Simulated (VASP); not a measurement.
# BaH4 (C2/m) in VASP: further runs

Runs on BaH4. Level: PBE. Tasks: single point.

Everything below comes from runs of VASP 6.6.1. Logs are shortened: lines on timing, memory, paths and dates and some standing lists are left out, and cuts for length are marked.

### Step 1. The cell of the first run

The typed cell holds 5 atoms: a = 4.415 Å, b = 4.415 Å, c = 4.414 Å, α = 117.47°, β = 117.47°, γ = 62.50°.

### Step 2. Single point, PBE

File INCAR:

```
PREC     = Accurate       # precision mode
ENCUT    = 500            # plane-wave cutoff, eV
EDIFF    = 1E-6           # SCF threshold, eV
ISMEAR   = 0              # smearing method
SIGMA    = 0.01           # smearing width, eV
LREAL    = F              # projectors in reciprocal space
LASPH    = T              # aspherical terms in the spheres
NELM     = 120            # most SCF steps
ALGO     = Normal         # electronic algorithm
ISIF     = 2              # what is computed and relaxed
LWAVE    = F              # write WAVECAR
LCHARG   = T              # write CHGCAR
GGA      = PE             # functional
LELF     = T              # ELF
LVHAR    = T            
NBANDS   = 15             # bands
GGA_COMPAT= F
```

File KPOINTS:

```
regular mesh
0
Gamma
  6 6 6
```

File POSCAR:

```
BaH4
1.0
    3.7742664043     -2.2903814768     -0.0133485154
    3.7742664043      2.2903814768     -0.0133485154
   -2.3683715180      0.0000000000      3.7249712654
Ba H
1 4
Direct
    0.0000000000      0.0000000000      0.5000000000
    0.7408127122      0.7408127122      0.7592645772
    0.2591872878      0.2591872878      0.2407354228
    0.5364436419      0.5364436419      0.9638824181
    0.4635563581      0.4635563581      0.0361175819
```

Potentials or basis: VASP PAW PBE potentials, release 64 (Ba_sv, H).

Launch:

```bash
$ cat potpaw_PBE.64/Ba_sv/POTCAR potpaw_PBE.64/H/POTCAR > POTCAR
$ mpirun -np 1 vasp_std > vasp.out
```

OUTCAR:

```text
PREC = Accurate
   ENCUT = 500
   EDIFF = 1E-6
   ISMEAR = 0
   LREAL = F
   LASPH = T
   NELM = 120
   ISIF = 2
   GGA = PE

 ion  position               nearest neighbor table
   1  0.000  0.000  0.500-   2 2.75   3 2.75   2 2.76   2 2.76   3 2.76   3 2.76   3 2.76   2 2.76

   2  0.741  0.741  0.759-   1 2.75   1 2.76   1 2.76   1 2.76
   3  0.259  0.259  0.241-   1 2.75   1 2.76   1 2.76   1 2.76
   4  0.536  0.536  0.964-   5 0.77
   5  0.464  0.464  0.036-   4 0.77

  LATTYP: Found a base centered monoclinic cell.
 ALAT       =     7.5485800184
 B/A-ratio  =     0.6068377022
 C/A-ratio  =     0.5847637247
 COS(beta)  =    -0.5395236851

  Lattice vectors:

 A1 = (   3.7742664043,  -2.2903814768,  -0.0133485154)
 A2 = (   3.7742664043,   2.2903814768,  -0.0133485154)
 A3 = (  -2.3683715180,   0.0000000000,   3.7249712654)

Analysis of symmetry for initial positions (statically):
=====================================================================
 Subroutine PRICEL returns:
 Original cell was already a primitive cell.

 Routine SETGRP: Setting up the symmetry group for a
 base centered monoclinic supercell.

 Subroutine GETGRP returns: Found  4 space group operations
 (whereof  4 operations were pure point group operations)
 out of a pool of  4 trial point group operations.

The static configuration has the point symmetry C_2h.

Analysis of symmetry for dynamics (positions and initial velocities):
=====================================================================
 Subroutine PRICEL returns:
 Original cell was already a primitive cell.

 Routine SETGRP: Setting up the symmetry group for a
 base centered monoclinic supercell.

 Subroutine GETGRP returns: Found  4 space group operations
 (whereof  4 operations were pure point group operations)
 out of a pool of  4 trial point group operations.

The dynamic configuration has the point symmetry C_2h.

 Subroutine INISYM returns: Found  4 space group operations
 (whereof  4 operations are pure point group operations),
 and found     1 'primitive' translations

----------------------------------------------------------------------------------------

[... 106 lines left out ...]
   POTIM  = 0.5000    time-step for ionic-motion
   TEBEG  =    0.0;   TEEND  =   0.0 temperature during run
   PSTRESS=    0.0 pullay stress
   NELECT =      14.0000    total number of electrons
   NUPDOWN=      -1.0000    fix difference up-down
   EMIN   =  10.00;   EMAX   =-10.00  energy-range for DOS
   EFERMI =   0.00;   METHOD = LEGACY
   ISMEAR =     0;   SIGMA  =   0.01  broadening in eV -4-tet -1-fermi 0-gaus
   EFERMI_NEDOS =   21; number of points for ismear=-14 and -15
   IALGO  =     38    algorithm
   IMIX   =      4    mixing-type and parameters
     AMIX     =   0.40;   BMIX     =  1.00
     AMIX_MAG =   1.60;   BMIX_MAG =  1.00
  volume/ion in A,a.u.               =      12.85        86.72
  Fermi-wavevector in a.u.,A,eV,Ry     =   0.985097  1.861563 13.203311  0.970416
  Thomas-Fermi vector in A             =   2.116379
   LORBIT       =      0    0 simple, 1 ext, 2 COOP (PROOUT), +10 PAW based schemes
   GGA     = PE    functional components
   LHFCALC =     F    Hartree Fock is set to
   AEXX    =    0.0000 exact exchange contribution
   IVDW    =     0    specifies the selected vdW correction
   LEPSILON=     F    determine dielectric tensor
   LRPA    =     F    only Hartree local field effects (RPA)
 non-spin polarized calculation
 Gauss-broadening in eV      SIGMA  =   0.01
  energy-cutoff  :      500.00
  volume of cell :       64.26
 maximum number of plane-waves:      1648
   NGX = 17   NGY = 17   NGZ = 17

 number of electron      14.0000001 magnetization

 Free energy of the ion-electron system (eV)
  ---------------------------------------------------
  ext. energy  EPLUGINS =         0.00000000
  ---------------------------------------------------
  free energy    TOTEN  =       -16.78509012 eV

  energy without entropy =      -16.78509012  energy(sigma->0) =      -16.78509012

 E-fermi :   0.6915     XC(G=0):  -8.4300

 val. band max:        0.5335194412   @ k =   0.0000   0.0000   0.0000
 cond. band min:       3.0249594644   @ k =   0.0000   0.0000   0.5000
 fundamental gap:      2.4914400232
 Fermi energy:         0.6915061214

 k-point     1 :       0.0000    0.0000    0.0000
  band No.  band energies     occupation
      1     -26.2746      2.00000
      2     -11.2729      2.00000
      3     -11.2729      2.00000
      4     -11.2478      2.00000
      5      -7.1260      2.00000
      6      -1.0935      2.00000
      7       0.5335      2.00000
      8       3.6833      0.00000
      9       3.6856      0.00000
     10       4.1201      0.00000
     11       5.6568      0.00000
     12       5.6615      0.00000
     13       6.1723      0.00000
     14       8.6373      0.00000
[... 401 lines left out ...]
      2     -11.6659      2.00000
      3     -11.3573      2.00000
      4     -11.3502      2.00000
      5      -6.5767      2.00000
      6      -1.1346      2.00000
      7      -0.7065      2.00000
      8       3.9679      0.00000
      9       4.1494      0.00000
     10       4.9573      0.00000
     11       6.2375      0.00000
     12       6.6063      0.00000
     13       8.1551      0.00000
     14       9.2349      0.00000
     15      10.0038      0.00000

 [... further k-points ...]

------------------------ aborting loop because EDIFF is reached ----------------------------------------

  FORCE on cell =-STRESS in cart. coord.  units (eV):
  Direction    XX          YY          ZZ          XY          YZ          ZX
  --------------------------------------------------------------------------------------
  -------------------------------------------------------------------------------------
  Total        0.1277024      0.1453591      0.1413762      0.0000000      0.0000000      0.0044787
  in kB        3.1841548      3.6244102      3.5250995      0.0000000      0.0000000      0.1116725
  external PRESSURE =       3.4445548 kB  Pullay stress =       0.0000000 kB

 VOLUME and BASIS-vectors are now :
 -----------------------------------------------------------------------------
  energy-cutoff  :      500.00
  volume of cell :       64.26
      direct lattice vectors                 reciprocal lattice vectors
     3.774266404 -2.290381477 -0.013348515     0.132774643 -0.218304245  0.084419358
     3.774266404  2.290381477 -0.013348515     0.132774643  0.218304245  0.084419358
    -2.368371518  0.000000000  3.724971265     0.000951602  0.000000000  0.269063484

 POSITION                                       TOTAL-FORCE (eV/Angst)
 -----------------------------------------------------------------------------------
     -1.18419      0.00000      1.86249        -0.000000     -0.000000      0.000000
      3.79383      0.00000      2.80846        -0.000316      0.000000      0.000037
      1.38633      0.00000      0.88981         0.000316      0.000000     -0.000037
      1.76653      0.00000      3.57611        -0.014708      0.000000      0.005604
      3.41363      0.00000      0.12216         0.014708      0.000000     -0.005604
 -----------------------------------------------------------------------------------
    total drift:                               -0.000000      0.000000     -0.000000

  FREE ENERGIE OF THE ION-ELECTRON SYSTEM (eV)
  ---------------------------------------------------
  free  energy   TOTEN  =       -16.7850901203 eV

  energy  without entropy=      -16.7850901203  energy(sigma->0) =      -16.78509012
```

stdout:

```text
POSCAR found type information on POSCAR BaH
 POSCAR found :  2 types and       5 ions
 scaLAPACK will be used
 LDA part: xc-table for (Slater+PW92), standard interpolation
 POSCAR, INCAR and KPOINTS ok, starting setup
 FFT: planning ... GRIDC
 FFT: planning ... GRID_SOFT
 FFT: planning ... GRID
 WAVECAR not read
 entering main loop
```

It took 74 s on 1 thread of Intel Xeon 8481C, shared host; peak memory 0.21 GiB.

Results:

- Free energy: -16.7851 eV
- Pressure: 0.3 GPa
- Largest force: 0.016 eV/Å
- Band gap on the k mesh: 2.49 eV (least direct gap 2.90 eV)

Forces on the atoms (eV/Å):
```
Ba   0.000  0.000  0.000
H    0.000  0.000  0.000
H    0.000  0.000  0.000
H   -0.015  0.000  0.006
H    0.015  0.000 -0.006
```

Caveat: spin-orbit coupling is left out, which moves the levels of the heavy elements.

### Step 3. Single point, PBE

File INCAR:

```
ALGO = Normal ; EDIFF = 1E-6
ENCUT = 500 ; GGA = PE
GGA_COMPAT = False ; ISIF = 2
ISMEAR = 0 ; LASPH = True
LCHARG = True ; LELF = True
LREAL = False ; LVHAR = True
LWAVE = False ; NBANDS = 15
NELM = 120 ; PREC = Accurate
SIGMA = 0.02
```

File KPOINTS:

```
k-points
0
Gamma
  6 6 6
```

File POSCAR:

```
BaH4
1.0
    3.7841377485     -2.2820829433     -0.0011282488
    3.7841377485      2.2820829433     -0.0011282488
   -2.3625183764      0.0000000000      3.7212393235
Ba H
1 4
Direct
    0.0000000000      0.0000000000      0.5000000000
    0.7415912572      0.7415912572      0.7599528174
    0.2584087428      0.2584087428      0.2400471826
    0.5386548712      0.5386548712      0.9685421304
    0.4613451288      0.4613451288      0.0314578696
```

Potentials or basis: VASP PAW PBE potentials, release 64 (Ba_sv, H).

Launch:

```bash
$ cat potpaw_PBE.64/Ba_sv/POTCAR potpaw_PBE.64/H/POTCAR > POTCAR
$ mpirun -np 1 vasp_std > vasp.out
```

Run time: 45 s. Hardware: 1 thread of Intel Xeon 8481C, shared host; peak memory 0.21 GiB.

Results (log left out):

```
Free energy            : -16.7849 eV
Pressure               : 0.4 GPa
Largest force          : 0.013 eV/Å
Band gap on the k mesh : 2.45 eV (least direct gap 2.86 eV)
```

Forces on the atoms (eV/Å):
```
Ba   0.000  0.000  0.000
H   -0.006  0.000  0.001
H    0.006  0.000 -0.001
H   -0.013  0.000 -0.001
H    0.013  0.000  0.001
```

Levels at points of the mesh, in eV from the valence-band top:
| k point | band 4 | band 5 | band 6 | band 7 | band 8 | band 9 | band 10 | band 11 |
| --- | --- | --- | --- | --- | --- | --- | --- | --- |
| (0.00, 0.00, 0.00) | -11.78 | -7.66 | -1.63 | 0.00 | 3.13 | 3.17 | 3.58 | 5.09 |
| (0.50, 0.00, 0.00) | -11.85 | -6.78 | -2.57 | -0.41 | 2.51 | 2.88 | 5.97 | 6.06 |
| (0.50, 0.50, 0.00) | -11.95 | -7.24 | -1.96 | -1.11 | 4.31 | 5.20 | 5.99 | 6.26 |
| (0.00, 0.00, 0.50) | -11.85 | -6.79 | -2.53 | -0.41 | 2.45 | 2.93 | 5.96 | 5.98 |
| (0.50, 0.00, 0.50) | -11.95 | -7.24 | -2.00 | -1.06 | 4.31 | 5.06 | 5.94 | 6.25 |
| (0.50, 0.50, 0.50) | -11.88 | -6.78 | -2.96 | -0.42 | 2.73 | 2.78 | 6.03 | 6.40 |

Caveat: spin-orbit coupling is left out, which moves the levels of the heavy elements.
